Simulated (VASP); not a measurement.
# Si2Mo in VASP: single point with PBE

Aim: the single point of Si2Mo with PBE.

Program: VASP 6.6.1. These are calculated values, not measurements. Logs are shortened: lines on timing, memory, paths and dates and some standing lists are left out, and cuts for length are marked.

### Step 1. The cell of the first run

The cell holds a slab with vacuum, 6 atoms: a = 3.217 Å, b = 3.217 Å, c = 24.870 Å, α = 90.00°, β = 90.00°, γ = 90.00°.

### Step 2. Single point, PBE

INCAR

```
PREC = Accurate
ENCUT = 400
EDIFF = 1E-6
ISMEAR = 1
SIGMA = 0.1
LREAL = False
LASPH = True
NELM = 120
ALGO = Normal
ISIF = 2
LWAVE = False
LCHARG = False
LDIPOL = True
IDIPOL = 3
DIPOL = 0.5 0.5 0.370
GGA = PE
NBANDS = 31
GGA_COMPAT = False
NELMDL = -8
```

KPOINTS

```
regular mesh
0
Gamma
  10 10 1
```

POSCAR

```
Si2Mo
1.0
    3.2165956272      0.0000000000      0.0000000000
    0.0000000000      3.2165956272      0.0000000000
    0.0000000000      0.0000000000     24.8702485245
Si Mo
4 2
Direct
    0.0000000000      0.0000000000      0.2412521127
    0.0000000000      1.0000000000      0.3422211142
    0.5000000000      0.5000000000      0.3948162349
    0.5000000000      0.5000000000      0.5040222782
    0.5000000000      0.5000000000      0.2888917027
    0.0000000000      0.0000000000      0.4463890520
```

Potentials or basis: VASP PAW PBE potentials, release 64 (Si, Mo_sv).

Launch:

```sh
> cat potpaw_PBE.64/Si/POTCAR potpaw_PBE.64/Mo_sv/POTCAR > POTCAR
> mpirun -np 1 vasp_std > vasp.out
```

OUTCAR:

```text
PREC = Accurate
   ENCUT = 400
   EDIFF = 1E-6
   ISMEAR = 1
   LREAL = False
   LASPH = True
   NELM = 120
   ISIF = 2
   GGA = PE
   NELMDL = -8

 ion  position               nearest neighbor table
   1  0.000  0.000  0.241-   2 2.51   5 2.56   5 2.56   5 2.56   5 2.56
   2  0.000  0.000  0.342-   1 2.51   6 2.59   3 2.62   3 2.62   3 2.62   3 2.62   5 2.63   5 2.63
                             5 2.63   5 2.63
   3  0.500  0.500  0.395-   6 2.61   6 2.61   6 2.61   6 2.61   2 2.62   2 2.62   2 2.62   2 2.62
                             5 2.63   4 2.72
   4  0.500  0.500  0.504-   6 2.69   6 2.69   6 2.69   6 2.69   3 2.72
   5  0.500  0.500  0.289-   1 2.56   1 2.56   1 2.56   1 2.56   2 2.63   2 2.63   2 2.63   2 2.63
                             3 2.63
   6  0.000  0.000  0.446-   2 2.59   3 2.61   3 2.61   3 2.61   3 2.61   4 2.69   4 2.69   4 2.69
                             4 2.69

  LATTYP: Found a simple tetragonal cell.
 ALAT       =     3.2165956272
 C/A-ratio  =     7.7318542356

  Lattice vectors:

 A1 = (   3.2165956272,   0.0000000000,   0.0000000000)
 A2 = (   0.0000000000,   3.2165956272,   0.0000000000)
 A3 = (   0.0000000000,   0.0000000000,  24.8702485245)

Analysis of symmetry for initial positions (statically):
=====================================================================
 Subroutine PRICEL returns:
 Original cell was already a primitive cell.

 Routine SETGRP: Setting up the symmetry group for a
 simple tetragonal supercell.

 Subroutine GETGRP returns: Found  8 space group operations
 (whereof  8 operations were pure point group operations)
 out of a pool of 16 trial point group operations.

The static configuration has the point symmetry C_4v.

Analysis of symmetry for dynamics (positions and initial velocities):
=====================================================================
 Subroutine PRICEL returns:
 Original cell was already a primitive cell.

 Routine SETGRP: Setting up the symmetry group for a
 simple tetragonal supercell.

 Subroutine GETGRP returns: Found  8 space group operations
 (whereof  8 operations were pure point group operations)
 out of a pool of 16 trial point group operations.

The dynamic configuration has the point symmetry C_4v.

 Subroutine INISYM returns: Found  8 space group operations
 (whereof  8 operations are pure point group operations),
 and found     1 'primitive' translations

----------------------------------------------------------------------------------------

                                     Primitive cell

  volume of cell :     257.3197

  direct lattice vectors                    reciprocal lattice vectors
     3.216595627  0.000000000  0.000000000     0.310887695  0.000000000  0.000000000
     0.000000000  3.216595627  0.000000000     0.000000000  0.310887695  0.000000000
     0.000000000  0.000000000 24.870248524     0.000000000  0.000000000  0.040208685

  length of vectors
     3.216595627  3.216595627 24.870248524     0.310887695  0.310887695  0.040208685

  position of ions in fractional coordinates (direct lattice)
     0.000000000  0.000000000  0.241252113
     0.000000000  0.000000000  0.342221114
     0.500000000  0.500000000  0.394816235
     0.500000000  0.500000000  0.504022278
     0.500000000  0.500000000  0.288891703
     0.000000000  0.000000000  0.446389052

  ion indices of the primitive-cell ions
   primitive index   ion index
                 1           1
                 2           2
                 3           3
                 4           4
                 5           5
                 6           6

----------------------------------------------------------------------------------------

 KPOINTS: regular mesh

Automatic generation of k-mesh.
 Grid dimensions read from file:
 generate k-points for:   10   10    1

 Generating k-lattice:

  Cartesian coordinates                     Fractional coordinates (reciprocal lattice)
     0.031088769  0.000000000  0.000000000     0.100000000  0.000000000  0.000000000
     0.000000000  0.031088769  0.000000000     0.000000000  0.100000000  0.000000000
     0.000000000  0.000000000  0.040208685     0.000000000  0.000000000  1.000000000

  Length of vectors
     0.031088769  0.031088769  0.040208685

  Shift w.r.t. Gamma in fractional coordinates (k-lattice)
     0.000000000  0.000000000  0.000000000

 Subroutine IBZKPT returns following result:
 ===========================================

 Found     21 irreducible k-points:

 Following reciprocal coordinates:
            Coordinates               Weight
  0.000000  0.000000  0.000000      1.000000
  0.100000  0.000000  0.000000      4.000000
  0.200000  0.000000  0.000000      4.000000
  0.300000  0.000000  0.000000      4.000000
  0.400000  0.000000  0.000000      4.000000
  0.500000  0.000000  0.000000      2.000000
[... 13 lines left out ...]
  0.500000  0.400000  0.000000      4.000000
  0.500000  0.500000  0.000000      1.000000
   k-points           NKPTS =     21   k-points in BZ     NKDIM =     21   number of bands    NBANDS=     31
   number of dos      NEDOS =    301   number of ions     NIONS =      6
   total plane-waves  NPLWV =  93312
   dimension x,y,z NGX =    24 NGY =   24 NGZ =  162
   dimension x,y,z NGXF=    48 NGYF=   48 NGZF=  324
   ions per type =               4   2
   NGX,Y,Z   is equivalent  to a cutoff of  12.40, 12.40, 10.83 a.u.
   NGXF,Y,Z  is equivalent  to a cutoff of  24.81, 24.81, 21.66 a.u.
 SYSTEM =  unknown system
   PREC   = accura    normal or accurate (medium, high low for compatibility)
   ISTART =      0    job   : 0-new  1-cont  2-samecut
   ICHARG =      2    charge: 1-file 2-atom 10-const
   ISPIN  =      1    spin polarized calculation?
   LNONCOLLINEAR =      F non collinear calculations
   LSORBIT =      F    spin-orbit coupling
   LASPH  =      T    aspherical Exc in radial PAW
   ENCUT  =  400.0 eV  29.40 Ry    5.42 a.u.   5.25  5.25 40.56*2*pi/ulx,y,z
   NELM   =    120;   NELMIN=  2; NELMDL= -8     # of ELM steps
   EDIFF  = 0.1E-05   stopping-criterion for ELM
   LREAL  =      F    real-space projection
   EDIFFG = 0.1E-04   stopping-criterion for IOM
   NSW    =      0    number of steps for IOM
   IBRION =     -1    ionic relax: 0-MD 1-quasi-New 2-CG
   NFREE  =      0    steps in history (QN), initial steepest desc. (CG)
   ISIF   =      2    stress and relaxation
   ISYM   =      2    0-nonsym 1-usesym 2-fastsym
   POTIM  = 0.5000    time-step for ionic-motion
   TEBEG  =    0.0;   TEEND  =   0.0 temperature during run
   PSTRESS=    0.0 pullay stress
   NELECT =      44.0000    total number of electrons
   NUPDOWN=      -1.0000    fix difference up-down
   EMIN   =  10.00;   EMAX   =-10.00  energy-range for DOS
   EFERMI =   0.00;   METHOD = LEGACY
   ISMEAR =     1;   SIGMA  =   0.10  broadening in eV -4-tet -1-fermi 0-gaus
   EFERMI_NEDOS =   21; number of points for ismear=-14 and -15
   IALGO  =     38    algorithm
   IMIX   =      4    mixing-type and parameters
     AMIX     =   0.40;   BMIX     =  1.00
     AMIX_MAG =   1.60;   BMIX_MAG =  1.00
  volume/ion in A,a.u.               =      42.89       289.41
  Fermi-wavevector in a.u.,A,eV,Ry     =   0.908660  1.717118 11.233825  0.825663
  Thomas-Fermi vector in A             =   2.032612
   LORBIT       =      0    0 simple, 1 ext, 2 COOP (PROOUT), +10 PAW based schemes
   GGA     = PE    functional components
   LHFCALC =     F    Hartree Fock is set to
   AEXX    =    0.0000 exact exchange contribution
   IVDW    =     0    specifies the selected vdW correction
   LEPSILON=     F    determine dielectric tensor
   LRPA    =     F    only Hartree local field effects (RPA)
 non-spin polarized calculation
 Methfessel and Paxton  Order N= 1 SIGMA  =   0.10
  energy-cutoff  :      400.00
  volume of cell :      257.32
 maximum number of plane-waves:      4737
 NGX is ok and might be reduce to    24
   NGX = 11   NGY = 11   NGZ = 81

 dipolmoment           0.000000      0.000000     -0.002825 electrons x Angstroem

 number of electron      44.0000004 magnetization

 dipolmoment           0.000000      0.000000      0.014227 electrons x Angstroem

 Free energy of the ion-electron system (eV)
  ---------------------------------------------------
  ext. energy  EPLUGINS =         0.00000000
  ---------------------------------------------------
  free energy    TOTEN  =       -43.45310701 eV

  energy without entropy =      -43.45607755  energy(sigma->0) =      -43.45409719

 E-fermi :   0.7043     XC(G=0):  -4.7868

 val. band max:        0.6385591239   @ k =   0.5000   0.0000   0.0000
 cond. band min:       0.7156660904   @ k =   0.5000   0.1000   0.0000
 fundamental gap:      0.0771069664
 Fermi energy:         0.7042751394

 k-point     1 :       0.0000    0.0000    0.0000
  band No.  band energies     occupation
      1     -59.8337      2.00000
      2     -59.7874      2.00000
      3     -33.9627      2.00000
      4     -33.9499      2.00000
      5     -33.9285      2.00000
      6     -33.9285      2.00000
[... 23 lines left out ...]
     30       4.9540      0.00000
     31       5.0425      0.00000

 k-point     2 :       0.1000    0.0000    0.0000
  band No.  band energies     occupation
      1     -59.8321      2.00000
      2     -59.7858      2.00000
      3     -33.9596      2.00000
      4     -33.9524      2.00000
      5     -33.9472      2.00000
      6     -33.9261      2.00000
[... 23 lines left out ...]
     30       4.9962      0.00000
     31       5.1343      0.00000

 k-point     3 :       0.2000    0.0000    0.0000
  band No.  band energies     occupation
      1     -59.8278      2.00000
      2     -59.7817      2.00000
      3     -34.0144      2.00000
      4     -33.9516      2.00000
      5     -33.9409      2.00000
      6     -33.9200      2.00000
[... 601 lines left out ...]
     30       5.1896      0.00000
     31       5.3866      0.00000

 k-point    21 :       0.5000    0.5000    0.0000
  band No.  band energies     occupation
      1     -59.7997      2.00000
      2     -59.7547      2.00000
      3     -34.1354      2.00000
      4     -34.1354      2.00000
      5     -34.0264      2.00000
      6     -34.0264      2.00000
[... 23 lines left out ...]
     30       4.9081      0.00000
     31       5.0536      0.00000

------------------------ aborting loop because EDIFF is reached ----------------------------------------

 vacuum level on the upper side and lower side of the slab       (xc-potential included)        -0.090        -0.336

  FORCE on cell =-STRESS in cart. coord.  units (eV):
  Direction    XX          YY          ZZ          XY          YZ          ZX
  --------------------------------------------------------------------------------------
  -------------------------------------------------------------------------------------
  Total       -1.3217407     -1.3217407     -3.5549878      0.0000000      0.0000000      0.0000000
  in kB       -8.2296958     -8.2296958    -22.1348021      0.0000000      0.0000000      0.0000000
  external PRESSURE =     -12.8647312 kB  Pullay stress =       0.0000000 kB

 VOLUME and BASIS-vectors are now :
 -----------------------------------------------------------------------------
  energy-cutoff  :      400.00
  volume of cell :      257.32
      direct lattice vectors                 reciprocal lattice vectors
     3.216595627  0.000000000  0.000000000     0.310887695  0.000000000  0.000000000
     0.000000000  3.216595627  0.000000000     0.000000000  0.310887695  0.000000000
     0.000000000  0.000000000 24.870248524     0.000000000  0.000000000  0.040208685

 POSITION                                       TOTAL-FORCE (eV/Angst)
 -----------------------------------------------------------------------------------
      0.00000      0.00000      6.00000        -0.000000     -0.000000     -0.051563
      0.00000      0.00000      8.51112        -0.000000     -0.000000      0.161803
      1.60830      1.60830      9.81918        -0.000000      0.000000      0.411224
      1.60830      1.60830     12.53516         0.000000     -0.000000     -1.118872
      1.60830      1.60830      7.18481        -0.000000     -0.000000      0.268630
      0.00000      0.00000     11.10181        -0.000000      0.000000      0.328778
 -----------------------------------------------------------------------------------
    total drift:                                0.000000      0.000000      0.000280

  FREE ENERGIE OF THE ION-ELECTRON SYSTEM (eV)
  ---------------------------------------------------
  free  energy   TOTEN  =       -43.4531070095 eV

  energy  without entropy=      -43.4560775482  energy(sigma->0) =      -43.45409719

 vacuum level on the upper side and lower side of the slab         5.220         4.971
```

Run time: 4.1 min. Hardware: 1 thread of Intel Xeon (Emerald Rapids), shared host; peak memory 0.34 GiB.

Results:

```
Free energy            : -43.4531 eV
Largest force          : 1.119 eV/Å
Band gap on the k mesh : zero (bands 22 and 23 overlap by 0.61 eV)
```

Forces on the atoms (eV/Å):
```
Si   0.000  0.000 -0.052
Si   0.000  0.000  0.162
Si   0.000  0.000  0.411
Si   0.000  0.000 -1.119
Mo   0.000  0.000  0.269
Mo   0.000  0.000  0.329
```

The gap in the log of VASP goes by the Fermi energy; the results here count the filled bands.